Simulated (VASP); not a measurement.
AlIn3Cl, 5 atoms in the cell. The structure is cubic, space group Pm-3m (No. 221). The conventional cell has a = 5.443 Å, b = 5.443 Å, c = 5.443 Å, α = 90.00°, β = 90.00°, γ = 90.00°. Within 3.6 Å of Al (site symmetry m-3m) lie 6 In at 2.72 Å. Within 3.6 Å of In (site symmetry 4/mmm) lie 2 Al at 2.72 Å. Within 5.1 Å of Cl (site symmetry m-3m) lie 12 In at 3.85 Å and 8 Al at 4.71 Å. The cell was generated, and may not be a known phase.

```yaml
Program: VASP 6.6.1
Task: single point
Functional: PBE
Potentials_or_basis: VASP PAW PBE potentials, release 64 (Al, In_d, Cl)
Cutoff: 520 eV
k_mesh: 8 × 8 × 8
Occupations: gaussian, width 0.1 eV
Spin: no spin polarisation
Dipole_correction: no
Further_INCAR_settings: ALGO = Normal; EDIFF = 1e-06; NBANDS = 32
```

Potentials or basis: VASP PAW PBE potentials, release 64 (Al, In_d, Cl).

Command:

```bash
$ cat potpaw_PBE.64/Al/POTCAR potpaw_PBE.64/In_d/POTCAR potpaw_PBE.64/Cl/POTCAR > POTCAR
$ mpirun -np 1 vasp_std > vasp.out
```

Hardware: 1 thread of Intel(R) Xeon(R) Platinum 8559C (Emerald Rapids), with other jobs on the host.

Q: How long does it take, and how much memory?

A: It took 110 s on 1 thread of Intel(R) Xeon(R) Platinum 8559C (Emerald Rapids), with other jobs on the host, peak memory 0.33 GiB. Counts: scf iterations 14, k points 35.
